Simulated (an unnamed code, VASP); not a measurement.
# Ga3Se: VASP beside the unnamed code

INCAR

```
SYSTEM = Ga3Se
PREC = Accurate
ENCUT = 520
EDIFF = 1E-7
ISMEAR = 0
SIGMA = 0.1
LREAL = .False.
LASPH = .True.
NELM = 60
ALGO = Normal
ISIF = 2
LWAVE = .False.
LCHARG = .False.
GGA = PE
NBANDS = 55
```

The input KPOINTS:

```
Automatic mesh
0
Gamma
  3 3 4
  0 0 0
```

Contents of POSCAR:

```
Ga3Se
1.0
    5.7810197700      0.0000000000      0.0000000000
   -2.8905098800      5.0065099800      0.0000000000
    0.0000000000      0.0000000000      5.9802613500
Ga Se
6 2
Direct
    0.6430399900      0.6430399900      0.7780709900
    0.3569600100      0.3569600100      0.2219290100
    0.0000000000      0.3569600100      0.7780709900
    0.3569600100      0.0000000000      0.7780709900
    0.6430399900      0.0000000000      0.2219290100
    0.0000000000      0.6430399900      0.2219290100
    0.6666666700      0.3333333300      0.0000000000
    0.3333333300      0.6666666700      0.0000000000
```

Input for the unnamed code:

```yaml
crystal:
  lattice:
    - [5.78101977, 0.0, 0.0]
    - [-2.89050988, 5.00650998, 0.0]
    - [0.0, 0.0, 5.98026135]
  atoms:
    - { symbol: Ga, position: [0.64303999, 0.64303999, 0.77807099] }
    - { symbol: Ga, position: [0.35696001, 0.35696001, 0.22192901] }
    - { symbol: Ga, position: [0.0, 0.35696001, 0.77807099] }
    - { symbol: Ga, position: [0.35696001, 0.0, 0.77807099] }
    - { symbol: Ga, position: [0.64303999, 0.0, 0.22192901] }
    - { symbol: Ga, position: [0.0, 0.64303999, 0.22192901] }
    - { symbol: Se, position: [0.66666667, 0.33333333, 0.0] }
    - { symbol: Se, position: [0.33333333, 0.66666667, 0.0] }
basis:
  ecutwfc: 420
kpoints:
  mp_grid: { grid: [3, 3, 4] }
hamiltonian:
  xc: pbe
scf:
  occupations: { method: gaussian, width: 0.1 }
  lower_state_search: "off"
output:
  forces: true
  stress: true
  eigenvalues: true
```

Change from the starting cell: species swapped into the TiCl3 type (P-31m, No. 162).

Alike in both runs: task single point; functional PBE; k mesh 3 × 3 × 4; occupations gaussian, width 0.1 eV; no spin polarisation.

|  | VASP | unnamed code |
| --- | --- | --- |
| version | VASP 6.6.1 | unnamed code |
| potentials or method | VASP PAW PBE potentials, release 64 (Ga_d, Se) | scalar-relativistic, plane waves, PAW |
| plane-wave cutoff (eV) | 520 | 420 |
| valence electrons in the cell | 90 | 110 |

|  | VASP | unnamed code | unnamed code less VASP |
| --- | --- | --- | --- |
| gap on the k mesh at the Fermi level (eV) | none | none | - |
| rms of the force components (eV/Å) | 2.660 | 2.634 | -0.0257 |

Atom by atom the forces differ by 0.026 eV/Å (rms over components). A gap of «none» marks a metal or a gap that the smearing closes. VASP's potentials hold 90 valence electrons a cell and the unnamed code's 110, so a difference there can come from the potentials and not from the codes.

The k mesh is coarse, so the values compare programs but aren't converged.

Cost of the runs:

- unnamed code: 3.9 s of wall time on 1 thread of an Intel Xeon 6975P-C (Granite Rapids), started by `dft run input.yaml --threads 1 --pin off --max-ram 2560MiB --backend cpu --events-out ev --progress --plain --runs-dir out`.

Each time is that of a single run on a shared host, so it is rough. A time includes anything else that the run computed. The unnamed code was a development build. These times show the scale of the cost.
